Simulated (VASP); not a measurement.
# CuB2 (P6/mmm) in VASP: notebook

Runs on CuB2. Level: PBEsol. Tasks: single point.

Everything below comes from runs of VASP 6.6.1. Logs are shortened: lines on timing, memory, paths and dates and some standing lists are left out, and cuts for length are marked.

## Step 1: The cell of the first run

Symmetry: P6/mmm, No. 191, hexagonal system. Conventional cell: a = 2.949 Å, b = 2.949 Å, c = 3.215 Å, α = 90.00°, β = 90.00°, γ = 120.00°. Cu (site symmetry 6/mmm) has 12 B at 2.34 Å and 6 Cu at 2.95 Å within 3.1 Å. B (site symmetry -6m2) has 3 B at 1.70 Å within 2.3 Å.

## Step 2: Single point, PBEsol (volume scaled by 0.960)

INCAR

```
SYSTEM = CuB2
ALGO = Normal
EDIFF = 1E-6
ENCUT = 520
GGA = PS
ISIF = 2
ISMEAR = 0
LASPH = .True.
LCHARG = .False.
LREAL = .False.
LWAVE = .False.
NBANDS = 16
NELM = 100
PREC = Accurate
SIGMA = 0.05
```

KPOINTS

```
k-points
0
Gamma
  12 12 10
  0 0 0
```

POSCAR

```
CuB2
1.0
    2.9491410759      0.0000000000      0.0000000000
   -1.4745705380      2.5540310910      0.0000000000
    0.0000000000      0.0000000000      3.2154134691
Cu B
1 2
Direct
    0.0000000000      0.0000000000      0.0000000000
    0.3333333333      0.6666666667      0.5000000000
    0.6666666667      0.3333333333      0.5000000000
```

Potentials or basis: VASP PAW PBE potentials, release 64 (Cu, B).

Command:

```bash
$ cat potpaw_PBE.64/Cu/POTCAR potpaw_PBE.64/B/POTCAR > POTCAR
$ mpirun -np 1 vasp_std > vasp.out
```

OUTCAR:

```text
SYSTEM = CuB2
   EDIFF = 1E-6
   ENCUT = 520
   GGA = PS
   ISIF = 2
   ISMEAR = 0
   LASPH = .True.
   LREAL = .False.
   NELM = 100
   PREC = Accurate

 ion  position               nearest neighbor table
   1  0.000  0.000  0.000-   2 2.34   3 2.34   2 2.34   3 2.34   2 2.34   2 2.34   3 2.34   3 2.34
                             3 2.34   3 2.34   2 2.34   2 2.34
   2  0.333  0.667  0.500-   3 1.70   3 1.70   3 1.70   1 2.34   1 2.34   1 2.34   1 2.34   1 2.34
                             1 2.34
   3  0.667  0.333  0.500-   2 1.70   2 1.70   2 1.70   1 2.34   1 2.34   1 2.34   1 2.34   1 2.34
                             1 2.34

  LATTYP: Found a hexagonal cell.
 ALAT       =     2.9491410759
 C/A-ratio  =     1.0902881166

  Lattice vectors:

 A1 = (   2.9491410759,   0.0000000000,   0.0000000000)
 A2 = (  -1.4745705380,   2.5540310910,   0.0000000000)
 A3 = (   0.0000000000,   0.0000000000,   3.2154134691)

Analysis of symmetry for initial positions (statically):
=====================================================================
 Subroutine PRICEL returns:
 Original cell was already a primitive cell.

 Routine SETGRP: Setting up the symmetry group for a
 hexagonal supercell.

 Subroutine GETGRP returns: Found 24 space group operations
 (whereof 24 operations were pure point group operations)
 out of a pool of 24 trial point group operations.

The static configuration has the point symmetry D_6h.

Analysis of symmetry for dynamics (positions and initial velocities):
=====================================================================
 Subroutine PRICEL returns:
 Original cell was already a primitive cell.

 Routine SETGRP: Setting up the symmetry group for a
 hexagonal supercell.

 Subroutine GETGRP returns: Found 24 space group operations
 (whereof 24 operations were pure point group operations)
 out of a pool of 24 trial point group operations.

The dynamic configuration has the point symmetry D_6h.

 Subroutine INISYM returns: Found 24 space group operations
 (whereof 24 operations are pure point group operations),
 and found     1 'primitive' translations

----------------------------------------------------------------------------------------

                                     Primitive cell

  volume of cell :      24.2191

  direct lattice vectors                    reciprocal lattice vectors
     2.949141076  0.000000000  0.000000000     0.339081778  0.195768956  0.000000000
    -1.474570538  2.554031091  0.000000000     0.000000000  0.391537912  0.000000000
     0.000000000  0.000000000  3.215413469     0.000000000  0.000000000  0.311001994

  length of vectors
     2.949141076  2.949141076  3.215413469     0.391537912  0.391537912  0.311001994

  position of ions in fractional coordinates (direct lattice)
     0.000000000  0.000000000  0.000000000
     0.333333333  0.666666667  0.500000000
     0.666666667  0.333333333  0.500000000

  ion indices of the primitive-cell ions
   primitive index   ion index
                 1           1
                 2           2
                 3           3

----------------------------------------------------------------------------------------

 KPOINTS: k-points

Automatic generation of k-mesh.
 Grid dimensions read from file:
 generate k-points for:   12   12   10

 Generating k-lattice:

  Cartesian coordinates                     Fractional coordinates (reciprocal lattice)
     0.028256815  0.016314080  0.000000000     0.083333333  0.000000000  0.000000000
     0.000000000  0.032628159  0.000000000     0.000000000  0.083333333  0.000000000
     0.000000000  0.000000000  0.031100199     0.000000000  0.000000000  0.100000000

  Length of vectors
     0.032628159  0.032628159  0.031100199

  Shift w.r.t. Gamma in fractional coordinates (k-lattice)
     0.000000000  0.000000000  0.000000000

 Subroutine IBZKPT returns following result:
 ===========================================

 Found    114 irreducible k-points:

 Following reciprocal coordinates:
            Coordinates               Weight
  0.000000  0.000000  0.000000      1.000000
  0.083333 -0.000000  0.000000      6.000000
  0.166667 -0.000000  0.000000      6.000000
  0.250000  0.000000  0.000000      6.000000
  0.333333 -0.000000  0.000000      6.000000
  0.416667  0.000000  0.000000      6.000000
[... 16 lines left out ...]
  0.250000  0.000000  0.100000     12.000000
  0.333333 -0.000000  0.100000     12.000000
 [... further k-points ...]
   k-points           NKPTS =    114   k-points in BZ     NKDIM =    114   number of bands    NBANDS=     16
   number of dos      NEDOS =    301   number of ions     NIONS =      3
   total plane-waves  NPLWV =  13824
   dimension x,y,z NGX =    24 NGY =   24 NGZ =   24
   dimension x,y,z NGXF=    48 NGYF=   48 NGZF=   48
   ions per type =               1   2
   NGX,Y,Z   is equivalent  to a cutoff of  13.53, 13.53, 12.41 a.u.
   NGXF,Y,Z  is equivalent  to a cutoff of  27.06, 27.06, 24.82 a.u.
 SYSTEM =  CuB2
   PREC   = accura    normal or accurate (medium, high low for compatibility)
   ISTART =      0    job   : 0-new  1-cont  2-samecut
   ICHARG =      2    charge: 1-file 2-atom 10-const
   ISPIN  =      1    spin polarized calculation?
   LNONCOLLINEAR =      F non collinear calculations
   LSORBIT =      F    spin-orbit coupling
   LASPH  =      T    aspherical Exc in radial PAW
   ENCUT  =  520.0 eV  38.22 Ry    6.18 a.u.   5.48  5.48  5.98*2*pi/ulx,y,z
   NELM   =    100;   NELMIN=  2; NELMDL= -5     # of ELM steps
   EDIFF  = 0.1E-05   stopping-criterion for ELM
   LREAL  =      F    real-space projection
   EDIFFG = 0.1E-04   stopping-criterion for IOM
   NSW    =      0    number of steps for IOM
   IBRION =     -1    ionic relax: 0-MD 1-quasi-New 2-CG
   NFREE  =      0    steps in history (QN), initial steepest desc. (CG)
   ISIF   =      2    stress and relaxation
   ISYM   =      2    0-nonsym 1-usesym 2-fastsym
   POTIM  = 0.5000    time-step for ionic-motion
   TEBEG  =    0.0;   TEEND  =   0.0 temperature during run
   PSTRESS=    0.0 pullay stress
   NELECT =      17.0000    total number of electrons
   NUPDOWN=      -1.0000    fix difference up-down
   EMIN   =  10.00;   EMAX   =-10.00  energy-range for DOS
   EFERMI =   0.00;   METHOD = LEGACY
   ISMEAR =     0;   SIGMA  =   0.05  broadening in eV -4-tet -1-fermi 0-gaus
   EFERMI_NEDOS =   21; number of points for ismear=-14 and -15
   IALGO  =     38    algorithm
   IMIX   =      4    mixing-type and parameters
     AMIX     =   0.40;   BMIX     =  1.00
     AMIX_MAG =   1.60;   BMIX_MAG =  1.00
  volume/ion in A,a.u.               =       8.07        54.48
  Fermi-wavevector in a.u.,A,eV,Ry     =   1.454917  2.749395 28.800597  2.116784
  Thomas-Fermi vector in A             =   2.572012
   LORBIT       =      0    0 simple, 1 ext, 2 COOP (PROOUT), +10 PAW based schemes
   GGA     = PS    functional components
   LHFCALC =     F    Hartree Fock is set to
   AEXX    =    0.0000 exact exchange contribution
   IVDW    =     0    specifies the selected vdW correction
   LEPSILON=     F    determine dielectric tensor
   LRPA    =     F    only Hartree local field effects (RPA)
 non-spin polarized calculation
 Gauss-broadening in eV      SIGMA  =   0.05
  energy-cutoff  :      520.00
  volume of cell :       24.22
 maximum number of plane-waves:       672
 NGX is ok and might be reduce to    24
   NGX = 11   NGY = 11   NGZ = 11

 number of electron      16.9999992 magnetization

 Free energy of the ion-electron system (eV)
  ---------------------------------------------------
  ext. energy  EPLUGINS =         0.00000000
  ---------------------------------------------------
  free energy    TOTEN  =       -17.24878887 eV

  energy without entropy =      -17.24764891  energy(sigma->0) =      -17.24821889

 E-fermi :   7.8278     XC(G=0): -12.7805

 val. band max:        7.8273153223   @ k =   0.1667   0.0833   0.4000
 cond. band min:       7.8551705554   @ k =   0.1667  -0.0000   0.2000
 fundamental gap:      0.0278552330
 Fermi energy:         7.8278215689

 k-point     1 :       0.0000    0.0000    0.0000
  band No.  band energies     occupation
      1      -6.2033      2.00000
      2       3.5744      2.00000
      3       3.8073      2.00000
      4       3.8073      2.00000
      5       4.7869      2.00000
      6       4.8087      2.00000
[... 8 lines left out ...]
     15      23.1242      0.00000
     16      29.5986      0.00000

 k-point     2 :       0.0833   -0.0000    0.0000
  band No.  band energies     occupation
      1      -6.0698      2.00000
      2       3.6078      2.00000
      3       3.6954      2.00000
      4       3.8463      2.00000
      5       4.2426      2.00000
      6       4.7981      2.00000
[... 8 lines left out ...]
     15      23.6410      0.00000
     16      28.3516      0.00000

 k-point     3 :       0.1667   -0.0000    0.0000
  band No.  band energies     occupation
      1      -5.6718      2.00000
      2       3.3014      2.00000
      3       3.6974      2.00000
      4       3.8325      2.00000
      5       3.9591      2.00000
      6       4.7694      2.00000
[... 8 lines left out ...]
     15      24.8726      0.00000
     16      26.3165      0.00000

 k-point     4 :       0.2500    0.0000    0.0000
  band No.  band energies     occupation
      1      -5.0168      2.00000
      2       2.5027      2.00000
      3       3.5504      2.00000
      4       3.7462      2.00000
      5       4.1343      2.00000
      6       4.7302      2.00000
[... 8 lines left out ...]
     15      24.4799      0.00000
     16      24.9412      0.00000
[... 324 lines left out ...]
 k-point    22 :       0.1667   -0.0000    0.1000
  band No.  band energies     occupation
      1      -5.5568      2.00000
      2       3.1817      2.00000
      3       3.3442      2.00000
      4       3.9786      2.00000
      5       4.0353      2.00000
      6       4.7128      2.00000
[... 8 lines left out ...]
     15      24.4520      0.00000
     16      25.1283      0.00000

 k-point    23 :       0.2500    0.0000    0.1000
  band No.  band energies     occupation
      1      -4.9067      2.00000
      2       2.5251      2.00000
      3       3.2538      2.00000
      4       3.8605      2.00000
      5       4.0939      2.00000
      6       4.6874      2.00000
[... 8 lines left out ...]
     15      23.1266      0.00000
     16      24.3508      0.00000

 k-point    24 :       0.3333   -0.0000    0.1000
  band No.  band energies     occupation
      1      -4.0150      2.00000
      2       1.2827      2.00000
      3       3.2674      2.00000
      4       3.7219      2.00000
      5       4.1586      2.00000
      6       4.7457      2.00000
[... 8 lines left out ...]
     15      22.4660      0.00000
     16      23.6284      0.00000

 [... further k-points ...]
[... 5 lines left out ...]
  --------------------------------------------------------------------------------------
  -------------------------------------------------------------------------------------
  Total        1.3281418      1.3281418      1.3120867     -0.0000000     -0.0000000     -0.0000000
  in kB       87.8610696     87.8610696     86.7989652     -0.0000000     -0.0000000     -0.0000000
  external PRESSURE =      87.5070348 kB  Pullay stress =       0.0000000 kB

 VOLUME and BASIS-vectors are now :
 -----------------------------------------------------------------------------
  energy-cutoff  :      520.00
  volume of cell :       24.22
      direct lattice vectors                 reciprocal lattice vectors
     2.949141076  0.000000000  0.000000000     0.339081778  0.195768956  0.000000000
    -1.474570538  2.554031091  0.000000000     0.000000000  0.391537912  0.000000000
     0.000000000  0.000000000  3.215413469     0.000000000  0.000000000  0.311001994

 POSITION                                       TOTAL-FORCE (eV/Angst)
 -----------------------------------------------------------------------------------
      0.00000      0.00000      0.00000         0.000000      0.000000      0.000000
     -0.00000      1.70269      1.60771        -0.000000      0.000000     -0.000000
      1.47457      0.85134      1.60771         0.000000      0.000000      0.000000
 -----------------------------------------------------------------------------------
    total drift:                               -0.000000      0.000000      0.000000

  FREE ENERGIE OF THE ION-ELECTRON SYSTEM (eV)
  ---------------------------------------------------
  free  energy   TOTEN  =       -17.2487888664 eV

  energy  without entropy=      -17.2476489061  energy(sigma->0) =      -17.24821889
```

Wall time 20 s (1 thread of Intel Xeon 6975P-C (Granite Rapids), shared host); peak memory 0.16 GiB.

Results:

* Free energy: -17.2488 eV
* Pressure: 8.8 GPa

Levels at points of the mesh, in eV from the Fermi level:
```
           k point  band 5  band 6  band 7  band 8  band 9  band 10  band 11  band 12
(0.00, 0.00, 0.00)   -3.04   -3.02   -3.02    1.12    1.12     4.48     6.18     6.18
(0.50, 0.00, 0.00)   -3.18   -2.92   -2.78   -2.26    3.34     3.55     6.04     6.58
(0.00, 0.00, 0.50)   -3.43   -3.43   -2.99    0.49    0.49     8.42     8.62     8.62
(0.50, 0.00, 0.50)   -4.38   -2.77   -2.75   -1.30    0.05     0.09     6.33     9.20
```

Caveat: the PAW data sets were made with another functional, which shifts forces and pressure a little.

(Part 1 of 2 ends here.)
